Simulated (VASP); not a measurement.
## K: single point with LDA

Crystal: K.

```
CELL_PARAMETERS angstrom
0.00000 4.30868 4.30868
4.30868 0.00000 4.30868
4.30868 4.30868 0.00000
ATOMIC_POSITIONS crystal
K 0.87500 0.87500 0.87500
K 0.12500 0.12500 0.12500
```

This isn't the form of K at room conditions, which is bcc.

* Program: VASP 6.6.1
* Task: single point
* Functional: LDA
* Potentials or basis: VASP PAW LDA potentials, release 64 (K_sv)
* Cutoff: 500 eV
* k mesh: 9 × 9 × 9
* Occupations: fermi-dirac, width 0.08 eV
* Spin: no spin polarisation

```yaml
Pressure: 0.4 GPa
Band_gap_on_the_k_mesh: zero (bands 9 and 10 overlap by 0.33 eV)
```

Levels at points of the mesh, in eV from the Fermi level:
| k point | band 5 | band 6 | band 7 | band 8 | band 9 | band 10 | band 11 | band 12 | band 13 | band 14 |
| --- | --- | --- | --- | --- | --- | --- | --- | --- | --- | --- |
| (0.00, 0.00, 0.00) | -16.08 | -15.92 | -15.92 | -15.92 | -2.10 | 2.53 | 2.53 | 2.53 | 2.67 | 2.67 |

It took 46 s on 1 thread of Intel Xeon 8481C, with other jobs on the host, peak memory 0.27 GiB.
